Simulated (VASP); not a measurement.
**Se: single point with PBE**

The system is Se.

```
CELL_PARAMETERS angstrom
0.00000 3.16570 3.16570
3.16570 0.00000 3.16570
3.16570 3.16570 0.00000
ATOMIC_POSITIONS crystal
Se 0.87500 0.87500 0.87500
Se 0.12500 0.12500 0.12500
```

This isn't the form of Se at room conditions, which is trigonal, of chains.

```yaml
Program: VASP 6.6.1
Task: single point
Functional: PBE
Potentials_or_basis: VASP PAW PBE potentials, release 64 (Se)
Cutoff: 500 eV
k_mesh: 11 × 11 × 11
Occupations: fermi-dirac, width 0.1 eV
Spin: no spin polarisation
Dipole_correction: no
Further_INCAR_settings: ALGO = Normal; EDIFF = 1e-06; NBANDS = 13
```

The pressure is 0.0 GPa and the band gap on the k mesh is zero (bands 6 and 7 overlap by 1.04 eV).

Levels at points of the mesh, in eV from the Fermi level:
| k point | band 2 | band 3 | band 4 | band 5 | band 6 | band 7 | band 8 | band 9 | band 10 | band 11 |
| --- | --- | --- | --- | --- | --- | --- | --- | --- | --- | --- |
| (0.00, 0.00, 0.00) | -10.26 | -3.38 | -3.38 | -3.38 | -0.74 | -0.74 | -0.74 | 4.42 | 7.67 | 7.67 |

Wall time 68 s on 1 thread of Intel Xeon 8481C, with other jobs on the host, peak memory 0.21 GiB.
